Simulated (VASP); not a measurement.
Wanted: the native input for a VASP 6.6.1 run.

- Task: G0W0 quasiparticle levels
- Functional: r2SCAN
- Potentials or basis: VASP PAW PBE potentials, release 64 (K_sv_GW, Ag_GW, F_GW)
- Cutoff: 500 eV
- k mesh: 4 × 4 × 4
- Occupations: gaussian, width 0.01 eV
- Spin: no spin polarisation
- Dipole correction: no
- GW scheme: G0W0
- GW iterations: 1
- Cutoff of the response function: 150
- Frequency points: 48
- Empty bands: 88
- Further INCAR settings: ALGO = EVGW0; EDIFF = 1e-08; NBANDS = 105

The system is KAgF2.

```
K Ag F
1.0
     1.82561    1.05402    5.73175
    -1.82561    1.05402    5.73175
     0.00000   -2.10803    5.73175
K Ag F
1 1 2
Direct
  0.00000 0.00000 0.00000
  0.50000 0.50000 0.50000
  0.24382 0.24382 0.24382
  0.75618 0.75618 0.75618
```

These files were run (other wordings do the same):

POSCAR

```
KAgF2
1.0
    1.8256097479      1.0540162794      5.7317521335
   -1.8256097479      1.0540162794      5.7317521335
    0.0000000000     -2.1080325588      5.7317521335
K Ag F
1 1 2
Direct
    1.0000000000      0.0000000000      0.0000000000
    0.5000000000      0.5000000000      0.5000000000
    0.2438231086      0.2438231086      0.2438231086
    0.7561768914      0.7561768914      0.7561768914
```

INCAR.step1

```
PREC = Accurate
ENCUT = 500
EDIFF = 1E-8
ISMEAR = 0
SIGMA = 0.01
LREAL = False
LASPH = True
NELM = 80
ALGO = Normal
LWAVE = True
LCHARG = False
METAGGA = R2SCAN
LMIXTAU = True
```

INCAR.step2

```
PREC = Accurate
ENCUT = 500
EDIFF = 1E-8
ISMEAR = 0
SIGMA = 0.01
LREAL = False
LASPH = True
NELM = 1
ALGO = Exact
LWAVE = True
LCHARG = False
METAGGA = R2SCAN
LMIXTAU = True
NBANDS = 105
LOPTICS = True
ISTART = 1
```

INCAR.step3

```
PREC = Accurate
ENCUT = 500
EDIFF = 1E-8
ISMEAR = 0
SIGMA = 0.01
LREAL = False
LASPH = True
ALGO = EVGW0
LWAVE = False
LCHARG = False
METAGGA = R2SCAN
LMIXTAU = True
NELMGW = 1
NBANDS = 105
ENCUTGW = 150.0
NOMEGA = 48
PRECFOCK = Fast
ISTART = 1
NBANDSGW = 25
```

KPOINTS

```
regular mesh
0
Gamma
  4 4 4
```

Potentials or basis: VASP PAW PBE potentials, release 64 (K_sv_GW, Ag_GW, F_GW).

The run is started by

```sh
$ cat potpaw_PBE.64/K_sv_GW/POTCAR potpaw_PBE.64/Ag_GW/POTCAR potpaw_PBE.64/F_GW/POTCAR > POTCAR
$ cp INCAR.step1 INCAR
$ mpirun -np 1 vasp_std > vasp.out
$ cp INCAR.step2 INCAR
$ mpirun -np 1 vasp_std > vasp.out
$ cp INCAR.step3 INCAR
$ mpirun -np 1 vasp_std > vasp.out
```

It gave:

| Quantity | Value |
| --- | --- |
| Quasiparticle gap | 4.87 eV |
| Least direct quasiparticle gap | 4.96 eV |
| Band gap of the starting levels on the mesh | 2.18 eV |
| Least direct gap of the starting levels on the mesh | 2.26 eV |

Caveat: the k points lie up to 0.51 Å⁻¹ apart; bands, screening cutoff and mesh are small and nothing is extrapolated, so the quasiparticle values aren't converged.

It took 54 min on 1 thread of Intel Xeon 8259CL, with other jobs on the host, peak memory 1 GiB.
